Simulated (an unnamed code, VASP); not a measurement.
**One calculation of C, two programs**

Contents of INCAR:

```
ALGO = Normal ; EDIFF = 1E-6
EDIFFG = -0.005 ; ENCUT = 600
IBRION = 2 ; ISIF = 3
ISMEAR = -1 ; LASPH = T
LCHARG = F ; LREAL = F
LWAVE = F ; NELM = 60
NSW = 60 ; PREC = Accurate
SIGMA = 0.02
```

KPOINTS

```
k-points
0
Gamma
  14 14 14
```

Contents of POSCAR:

```
C
1.0
    0.0000000000      2.0103628793      2.0103628793
    2.0103628793      0.0000000000      2.0103628793
    2.0103628793      2.0103628793      0.0000000000
C
2
Direct
   -0.1250000000     -0.1250000000     -0.1250000000
    0.1250000000      0.1250000000      0.1250000000
```

Input for the unnamed code:

```yaml
crystal:
  lattice:
    - [0.0, 2.0103628793, 2.0103628793]
    - [2.0103628793, 0.0, 2.0103628793]
    - [2.0103628793, 2.0103628793, 0.0]
  atoms:
    - { symbol: C, position: [-0.125, -0.125, -0.125] }
    - { symbol: C, position: [0.125, 0.125, 0.125] }
kpoints:
  mp_grid: { grid: [14, 14, 14] }
scf:
  occupations: { method: fermi_dirac, width: 0.02 }
hamiltonian:
  xc: lda
  pseudopotentials: { kind: paw }
output:
  forces: true
  stress: true
  write_density: true
  write_potential: true
  elf: true
  volumetric_format: npy
relax:
  f_tol: 0.005
  max_steps: 40
  cell: {}
```

Alike in both runs: task relaxation of cell and atoms; functional LDA; k mesh 14 × 14 × 14; occupations fermi-dirac, width 0.02 eV; no spin polarisation.

|  | VASP | unnamed code |
| --- | --- | --- |
| version | VASP 6.6.1 | unnamed code |
| potentials or method | VASP PAW LDA potentials, release 64 (C) | PAW with the unnamed code's default frozen-core files, scalar-relativistic |
| plane-wave cutoff (eV) | 600 | 420 |
| valence electrons in the cell | 8 | 8 |

```tsv
	VASP	unnamed code	unnamed code less VASP
gap on the k mesh at the Fermi level, each at its own relaxed structure (eV)	4.17	4.17	+0.003
relaxed volume (Å³/atom)	5.52	5.51	-0.010
relaxed cell length with the largest relative difference (Å)	2.499	2.497	-0.0015
```

LDA's correlation is that of Perdew and Zunger in VASP and of Perdew and Wang (1992) in the unnamed code.

Noted on VASP's run: the volume moved by over 15 %.

Time and hardware:

|  | unnamed code | VASP |
| --- | --- | --- |
| wall time | 2 s | not given |
| run on | 2 threads | 1 core |
| processor | Intel Xeon 6975P-C (Granite Rapids) | Intel Xeon Platinum 8488C (Sapphire Rapids) |
| launch command | `dft run input.yaml --threads 2 --pin off --max-ram 4096MiB --backend cpu --events-out ev --progress --plain --runs-dir out` | `mpirun -np 1 vasp_std > vasp.out` |

Each time is that of a single run on a host shared with other jobs, which can slow it. The unnamed code's time covers its whole relaxation, of 9 steps. The unnamed code was a development build.
